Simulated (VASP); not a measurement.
Set up this calculation in VASP 6.6.1, as the native input.

| Item | Value |
| --- | --- |
| Task | single point |
| Functional | PBEsol |
| Potentials or basis | VASP PAW PBE potentials, release 64 (Cr_pv) |
| Cutoff | 520 eV |
| k mesh | 26 × 26 × 26 |
| Occupations | gaussian, width 0.15 eV |
| Spin | no spin polarisation |
| Dipole correction | no |
| Further INCAR settings | ALGO = Fast; EDIFF = 1e-06; NBANDS = 12 |

The structure of Cr lies in POSCAR:

```
Cr
1.0
   -1.4419500000      1.4419500000      1.4419500000
    1.4419500000     -1.4419500000      1.4419500000
    1.4419500000      1.4419500000     -1.4419500000
Cr
1
Direct
    0.0000000000      0.0000000000      0.0000000000
```

These files were run (other wordings do the same):

INCAR

```
SYSTEM = Cr
ALGO = Fast
EDIFF = 1E-6
ENCUT = 520
GGA = PS
ISIF = 2
ISMEAR = 0
LASPH = .True.
LCHARG = .False.
LREAL = .False.
LWAVE = .False.
NBANDS = 12
NELM = 60
PREC = Accurate
SIGMA = 0.15
```

KPOINTS

```
k-points
0
Gamma
  26 26 26
  0 0 0
```

Potentials or basis: VASP PAW PBE potentials, release 64 (Cr_pv).

The run is started by

```sh
$ cat potpaw_PBE.64/Cr_pv/POTCAR > POTCAR
$ mpirun -np 1 vasp_std > vasp.out
```

Results of the run:

```yaml
Pressure: -18.1 GPa
Band_gap_on_the_k_mesh: zero (band 6 reaches 12.64 eV, above the bottom of band 7 at 9.44 eV)
```

Caveat: the PAW data sets were made with another functional, which shifts forces and pressure a little; the run has no spin polarisation.

Wall time 28 s on 1 thread of Intel(R) Xeon(R) 6975P-C (Granite Rapids) (shared host), peak memory 0.19 GiB.
